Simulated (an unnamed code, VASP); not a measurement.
One calculation of BaSrHfZrO6, two programs

Contents of INCAR:

```
ALGO = Normal
EDIFF = 1E-8
ENCUT = 520
GGA = PE
ISIF = 2
ISMEAR = -1
LASPH = True
LCHARG = False
LEFG = True
LREAL = Auto
LWAVE = False
NBANDS = 94
NELM = 100
PREC = Accurate
SIGMA = 0.02
```

File KPOINTS:

```
k-points
0
Gamma
  4 4 3
```

File POSCAR:

```
BaSrHfZrO6
1.0
    5.9178388204      0.0000000000      0.0000000000
    0.0000000000      5.9181134400      0.0000000000
   -0.0019551199      0.0000000000      8.3699169486
Ba Sr Zr Hf O
2 2 2 2 12
Direct
    0.7537886700      0.5069062700      0.4999474900
    0.2462113300      0.0069062700      0.5000525100
    0.7518624500      0.4895568100      0.0000857400
    0.2481375500      0.9895568100      0.9999142600
    0.7503151700      0.9996723200      0.7548295500
    0.2496848300      0.4996723200      0.2451704500
    0.2496783500      0.4996747600      0.7546689100
    0.7503216500      0.9996747600      0.2453310900
    0.0208981200      0.7673957800      0.7360741500
    0.9791018800      0.2673957800      0.2639258500
    0.4781984400      0.2320036100      0.7807870500
    0.5218015600      0.7320036100      0.2192129500
    0.9827989900      0.2707669000      0.7360789400
    0.0172010100      0.7707669000      0.2639210600
    0.5178317300      0.7283015800      0.7808051500
    0.4821682700      0.2283015800      0.2191948500
    0.8034467700      0.0075094200      0.0015977200
    0.1965532300      0.5075094200      0.9984022800
    0.7160795400      0.9982125400      0.4977956600
    0.2839204600      0.4982125400      0.5022043400
```

Input for the unnamed code:

```yaml
crystal:
  lattice:
    - [5.9178388204, 0.0, 0.0]
    - [0.0, 5.91811344, 0.0]
    - [-0.0019551199, 0.0, 8.3699169486]
  atoms:
    - { symbol: Ba, position: [0.75378867, 0.50690627, 0.49994749] }
    - { symbol: Ba, position: [0.24621133, 0.00690627, 0.50005251] }
    - { symbol: Sr, position: [0.75186245, 0.48955681, 8.574e-05] }
    - { symbol: Sr, position: [0.24813755, 0.98955681, 0.99991426] }
    - { symbol: Zr, position: [0.75031517, 0.99967232, 0.75482955] }
    - { symbol: Zr, position: [0.24968483, 0.49967232, 0.24517045] }
    - { symbol: Hf, position: [0.24967835, 0.49967476, 0.75466891] }
    - { symbol: Hf, position: [0.75032165, 0.99967476, 0.24533109] }
    - { symbol: O, position: [0.02089812, 0.76739578, 0.73607415] }
    - { symbol: O, position: [0.97910188, 0.26739578, 0.26392585] }
    - { symbol: O, position: [0.47819844, 0.23200361, 0.78078705] }
    - { symbol: O, position: [0.52180156, 0.73200361, 0.21921295] }
    - { symbol: O, position: [0.98279899, 0.2707669, 0.73607894] }
    - { symbol: O, position: [0.01720101, 0.7707669, 0.26392106] }
    - { symbol: O, position: [0.51783173, 0.72830158, 0.78080515] }
    - { symbol: O, position: [0.48216827, 0.22830158, 0.21919485] }
    - { symbol: O, position: [0.80344677, 0.00750942, 0.00159772] }
    - { symbol: O, position: [0.19655323, 0.50750942, 0.99840228] }
    - { symbol: O, position: [0.71607954, 0.99821254, 0.49779566] }
    - { symbol: O, position: [0.28392046, 0.49821254, 0.50220434] }
kpoints:
  mp_grid: { grid: [4, 4, 3] }
scf:
  occupations: { method: fermi_dirac, width: 0.02 }
hamiltonian:
  xc: pbe
  pseudopotentials: { kind: paw }
output:
  forces: true
  stress: true
  populations: true
  efg:
    quadrupole_moments_barn: { Ba: 0.236, Sr: 0.305, Zr: -0.176, Hf: 3.365, O: -0.02558 }
    contact_densities: true
  write_density: true
  write_potential: true
  elf: true
  volumetric_format: npy
```

Alike in both runs: task electric field gradients; functional PBE; k mesh 4 × 4 × 3; occupations fermi-dirac, width 0.02 eV; no spin polarisation.

|  | VASP | unnamed code |
| --- | --- | --- |
| version | VASP 6.6.1 | unnamed code |
| potentials or method | VASP PAW PBE potentials, release 64 (Ba_sv, Sr_sv, Zr_sv, Hf_pv, O) | plane-wave PAW, scalar-relativistic |
| plane-wave cutoff (eV) | 520 | 420 |
| valence electrons in the cell | 156 | 188 |

VASP gave:

```
gap on the k mesh at the Fermi level (eV)                     : 3.57
pressure (GPa)                                                : -0.9
traceless stress, the component that is largest in VASP (GPa) : 0.07
rms of the force components (eV/Å)                            : 0.086
size of Vzz on the site where it differs most (V/Å²)          : 9.3
```

Task: Estimate the unnamed code's values.

Result: gap on the k mesh at the Fermi level (eV): 3.60; pressure (GPa): -0.8; traceless stress, the component that is largest in VASP (GPa): 0.03; rms of the force components (eV/Å): 0.160; size of Vzz on the site where it differs most (V/Å²): 7.1.

Atom by atom the forces differ by 0.076 eV/Å (rms over components). VASP's potentials hold 156 valence electrons a cell and the unnamed code's 188, so a difference there can come from the potentials and not from the codes.

Neither program's run includes spin-orbit coupling.

Cost of the runs:

|  | unnamed code | VASP |
| --- | --- | --- |
| wall time | 62 s | not given |
| run on | 1 thread | 1 core |
| processor | Intel Xeon 6975P-C (Granite Rapids) | Intel Xeon Platinum 8559C (Emerald Rapids) |
| launch command | `dft run input.yaml --threads 1 --pin off --max-ram 2560MiB --backend cpu --events-out ev --progress --plain --runs-dir out` | `mpirun -np 1 vasp_std > vasp.out` |

Each run was timed once on a host shared with other jobs, which can slow it. A time includes anything else that the run computed. The unnamed code was a development build.
